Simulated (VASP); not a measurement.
# Si16H8Cl in VASP: further runs, part 2 of 2

VASP 6.6.1. The steps go on from the part before.

## 3. Single point, PBE+D3(BJ), collinear spin

INCAR reads:

```
SYSTEM = Si16H8Cl
  PREC = Accurate
  ENCUT = 520
  EDIFF = 1E-7
  ISMEAR = -1
  SIGMA = 0.02
  LREAL = Auto
  LASPH = .True.
  NELM = 150
  ALGO = Normal
  ISIF = 2
  LWAVE = .False.
  LCHARG = .False.
  ISPIN = 2
  MAGMOM = 0 0 0 0 0 0 0 0 0 0 0 0 0 0 0 0 0 0 0 0 0 0 0 0 1
  LORBIT = 11
  GGA = PE
  IVDW = 12
  NBANDS = 62
```

KPOINTS reads:

```
Automatic mesh
0
Gamma
  2 2 1
  0 0 0
```

POSCAR reads:

```
Si16H8Cl
1.0
    7.6791800000      0.0000000000      0.0000000000
    3.8395900000      6.6503650000      0.0000000000
    0.0000000000      0.0000000000     17.8687650000
H Si Cl
8 16 1
Direct
    0.1666666600      0.1666666600      0.0559635800
    0.6666666400      0.1666666600      0.0559635800
    0.1666666600      0.6666666300      0.0559635800
    0.6666666400      0.6666666300      0.0559635800
    0.4979427826     -0.0006970588      0.4406248851
    0.0001308313      0.4995121504      0.4407848638
    0.4951784042      0.5065299057      0.4388516553
    0.6513601640      0.3072609221      0.4944733407
    0.1666666600      0.1666666600      0.1399089400
    0.6666666400      0.1666666600      0.1399089400
    0.1666666600      0.6666666300      0.1399089400
    0.6666666400      0.6666666300      0.1399089400
   -0.1668877937      0.3336706241      0.1822305621
    0.3333471548      0.3332885162      0.1823328461
   -0.1668843038      0.8332024899      0.1823911298
    0.3337413131      0.8331339406      0.1817610972
   -0.1659023382      0.3333330696      0.3136435354
    0.3325366997      0.3326751235      0.3135940844
   -0.1672480527      0.8330338538      0.3138228631
    0.3331380560      0.8350203441      0.3128573312
    0.0002652068     -0.0005829083      0.3520040666
    0.4999157523      0.0000283068      0.3566596442
   -0.0000839755      0.5002424063      0.3567269525
    0.4989649834      0.5010033902      0.3540996120
    0.7706805608      0.1527326127      0.5355288592
```

Potentials or basis: VASP PAW PBE potentials, release 64 (H, Si, Cl).

Run with:

```bash
> cat potpaw_PBE.64/H/POTCAR potpaw_PBE.64/Si/POTCAR potpaw_PBE.64/Cl/POTCAR > POTCAR
> mpirun -np 1 vasp_std > vasp.out
```

OUTCAR:

```text
SYSTEM = Si16H8Cl
   PREC = Accurate
   ENCUT = 520
   EDIFF = 1E-7
   ISMEAR = -1
   LREAL = Auto
   LASPH = .True.
   NELM = 150
   ISIF = 2
   ISPIN = 2
   LORBIT = 11
   GGA = PE
   IVDW = 12
 IVDW          = 12

 ion  position               nearest neighbor table
   1  0.167  0.167  0.056-   9 1.50
   2  0.667  0.167  0.056-  10 1.50
   3  0.167  0.667  0.056-  11 1.50
   4  0.667  0.667  0.056-  12 1.50
   5  0.498  0.999  0.441-  22 1.50
   6  0.000  0.500  0.441-  23 1.50
   7  0.495  0.507  0.439-  24 1.51
   8  0.651  0.307  0.494-  25 1.30
   9  0.167  0.167  0.140-   1 1.50  16 2.34  14 2.34  13 2.34
  10  0.667  0.167  0.140-   2 1.50  14 2.34  13 2.34  15 2.34
  11  0.167  0.667  0.140-   3 1.50  16 2.34  14 2.34  15 2.34
  12  0.667  0.667  0.140-   4 1.50  16 2.34  13 2.34  15 2.34
  13  0.833  0.334  0.182-  12 2.34  10 2.34   9 2.34  17 2.35
  14  0.333  0.333  0.182-   9 2.34  10 2.34  11 2.34  18 2.35
  15  0.833  0.833  0.182-  12 2.34  10 2.34  11 2.34  19 2.35
  16  0.334  0.833  0.182-  12 2.34   9 2.34  11 2.34  20 2.34
  17  0.834  0.333  0.314-  21 2.32  23 2.34  24 2.34  13 2.35
  18  0.333  0.333  0.314-  24 2.34  22 2.34  23 2.34  14 2.35
  19  0.833  0.833  0.314-  21 2.32  22 2.34  23 2.34  15 2.35
  20  0.333  0.835  0.313-  21 2.32  24 2.34  22 2.34  16 2.34
  21  0.000  0.999  0.352-  20 2.32  19 2.32  17 2.32
  22  0.500  0.000  0.357-   5 1.50  20 2.34  19 2.34  18 2.34
  23  1.000  0.500  0.357-   6 1.50  19 2.34  18 2.34  17 2.34
  24  0.499  0.501  0.354-   7 1.51  20 2.34  18 2.34  17 2.34
  25  0.771  0.153  0.536-   8 1.30

  LATTYP: Found a hexagonal cell.
 ALAT       =     7.6791800344
 C/A-ratio  =     2.3269105451

  Lattice vectors:

 A1 = (  -3.8395900000,  -6.6503650000,   0.0000000000)
 A2 = (   7.6791800000,   0.0000000000,   0.0000000000)
 A3 = (   0.0000000000,   0.0000000000,  17.8687650000)

Analysis of symmetry for initial positions (statically):
=====================================================================
 Subroutine PRICEL returns:
 Original cell was already a primitive cell.

 Routine SETGRP: Setting up the symmetry group for a
 hexagonal supercell.

 Subroutine GETGRP returns: Found  1 space group operations
[... 436 lines left out ...]
      3     -11.1317      1.00000
      4     -10.0833      1.00000
      5     -10.0725      1.00000
      6     -10.0246      1.00000
[... 205 lines left out ...]
     50       2.8412      0.00000
     51       3.0181      0.00000
 [bands above 51 left out]

------------------------ aborting loop because EDIFF is reached ----------------------------------------

 Edisp (eV)   -4.07695

 E8    (eV) :    -1.6930

  FORCE on cell =-STRESS in cart. coord.  units (eV):
  Direction    XX          YY          ZZ          XY          YZ          ZX
  --------------------------------------------------------------------------------------
  -------------------------------------------------------------------------------------
  Total       2.64655     2.58475    -0.06001     0.00832     0.05933    -0.01181
  in kB       4.64660     4.53811    -0.10536     0.01460     0.10416    -0.02073
  external pressure =        3.03 kB  Pullay stress =        0.00 kB

 VOLUME and BASIS-vectors are now :
 -----------------------------------------------------------------------------
  energy-cutoff  :      520.00
  volume of cell :      912.55
      direct lattice vectors                 reciprocal lattice vectors
     7.679180000  0.000000000  0.000000000     0.130222237 -0.075183843  0.000000000
     3.839590000  6.650365000  0.000000000     0.000000000  0.150367687  0.000000000
     0.000000000  0.000000000 17.868765000     0.000000000  0.000000000  0.055963577

 POSITION                                       TOTAL-FORCE (eV/Angst)
 -----------------------------------------------------------------------------------
      1.91979      1.10839      1.00000        -0.002729      0.007923     -0.036265
      5.75938      1.10839      1.00000         0.001308      0.000270     -0.033333
      3.83959      4.43358      1.00000        -0.005831     -0.002195     -0.034850
      7.67918      4.43358      1.00000         0.007122     -0.005984     -0.072551
      7.66071      6.64573      7.87342         0.001462      0.000547     -0.005101
      1.91893      3.32194      7.87628        -0.001616     -0.000129     -0.006812
[... 17 lines left out ...]
      5.75529      3.33186      6.32732         0.001240      0.001854      0.011597
      6.50463      1.01573      9.56924        -0.024983      0.081206     -0.056514
 -----------------------------------------------------------------------------------
    total drift:                                0.001782     -0.001122     -0.015355

  FREE ENERGIE OF THE ION-ELECTRON SYSTEM (eV)
  ---------------------------------------------------
  free  energy   TOTEN  =      -118.0488861137 eV

  energy  without entropy=     -118.0488861077  energy(sigma->0) =     -118.04888611

 total charge

# of ion       s       p       d       tot
------------------------------------------
    1        0.558   0.014   0.000   0.572
    2        0.558   0.014   0.000   0.572
    3        0.558   0.014   0.000   0.572
    4        0.559   0.014   0.000   0.572
    5        0.557   0.014   0.000   0.570
    6        0.557   0.014   0.000   0.570
[... 17 lines left out ...]
   24        0.738   0.972   0.000   1.710
   25        1.600   3.548   0.000   5.148
--------------------------------------------------
tot         17.885  19.185   0.000  37.070

 magnetization (x)

# of ion       s       p       d       tot
------------------------------------------
    1        0.001  -0.000   0.000   0.001
    2        0.001  -0.000   0.000   0.001
    3        0.001  -0.000   0.000   0.001
    4        0.007   0.000   0.000   0.007
    5       -0.000   0.000   0.000  -0.000
    6       -0.000   0.000   0.000  -0.000
[... 17 lines left out ...]
   24        0.001   0.001   0.000   0.002
   25        0.002   0.016   0.000   0.017
--------------------------------------------------
tot          0.068   0.285   0.000   0.353
```

stdout:

```text
POSCAR found type information on POSCAR H SiCl
 POSCAR found :  3 types and      25 ions
 scaLAPACK will be used
 LDA part: xc-table for (Slater+PW92), standard interpolation
 POSCAR, INCAR and KPOINTS ok, starting setup
 FFT: planning ... GRIDC
 FFT: planning ... GRID_SOFT
 FFT: planning ... GRID
 WAVECAR not read
 entering main loop
```

It took 34 min on 1 thread of Intel Xeon 8481C, shared host; peak memory 1.5 GiB.

What came out:

```
Free energy                                           : -118.0489 eV
Largest force                                         : 0.107 eV/Å
Band gap on the k mesh                                : 0.71 eV (least direct gap 0.80 eV)
Net moment                                            : 1.00 μB per cell
Site moments                                          : H +0.00, +0.01, -0.00 (each value once); Si -0.00, +0.03, +0.02, +0.00, +0.24 (each value once); Cl +0.02 μB
Valence electrons inside the program's atomic spheres : H 0.57, 0.58 (each value once); Si 1.72, 1.71, 1.67 (each value once); Cl 5.15
Dispersion energy per atom                            : -0.163 eV
```

Forces on the atoms (eV/Å):
```
H   -0.003  0.008 -0.036
H    0.001  0.000 -0.033
H   -0.006 -0.002 -0.035
H    0.007 -0.006 -0.073
H    0.001  0.001 -0.005
H   -0.002  0.000 -0.007
H   -0.001  0.001 -0.014
H    0.026 -0.085  0.060
Si  -0.009  0.010  0.066
Si   0.005 -0.016  0.102
Si  -0.025  0.006  0.088
Si   0.025 -0.003 -0.069
Si   0.002 -0.001  0.002
Si  -0.002  0.000  0.001
Si   0.000 -0.001  0.001
Si   0.003  0.003  0.003
Si  -0.004  0.000 -0.003
Si   0.001  0.002 -0.001
Si   0.000  0.000 -0.005
Si   0.000 -0.005  0.005
Si   0.000  0.003  0.000
Si   0.001  0.001 -0.002
Si   0.001  0.001  0.001
Si   0.001  0.002  0.012
Cl  -0.025  0.081 -0.057
```

Levels at points of the mesh, in eV from the valence-band top:
Spin up:
| k point | band 37 | band 38 | band 39 | band 40 | band 41 | band 42 | band 43 | band 44 |
| --- | --- | --- | --- | --- | --- | --- | --- | --- |
| (0.00, 0.00, 0.00) | -0.76 | -0.16 | -0.12 | -0.12 | 1.26 | 1.28 | 1.30 | 1.90 |
| (0.50, 0.00, 0.00) | -1.73 | -0.89 | -0.89 | 0.00 | 1.75 | 1.85 | 2.55 | 2.56 |
| (0.50, 0.50, 0.00) | -1.71 | -0.91 | -0.87 | 0.00 | 1.77 | 1.81 | 2.54 | 2.57 |
| (0.00, 0.50, 0.00) | -1.73 | -0.90 | -0.89 | 0.00 | 1.75 | 1.83 | 2.56 | 2.57 |
Spin down:
```csv
k point,band 35,band 36,band 37,band 38,band 39,band 40,band 41,band 42,band 43,band 44
"(0.00, 0.00, 0.00)",-1.40,-0.73,-0.73,-0.09,-0.09,0.71,1.29,1.32,1.35,1.96
"(0.50, 0.00, 0.00)",-1.77,-1.72,-1.69,-0.89,-0.84,0.90,1.76,1.94,2.58,2.61
"(0.50, 0.50, 0.00)",-1.76,-1.71,-1.70,-0.87,-0.86,0.90,1.79,1.90,2.58,2.60
"(0.00, 0.50, 0.00)",-1.78,-1.72,-1.69,-0.88,-0.84,0.91,1.76,1.93,2.58,2.61
```

Caveat: the k points lie up to 0.47 Å⁻¹ apart; there is no dipole correction, which matters where the two faces differ.
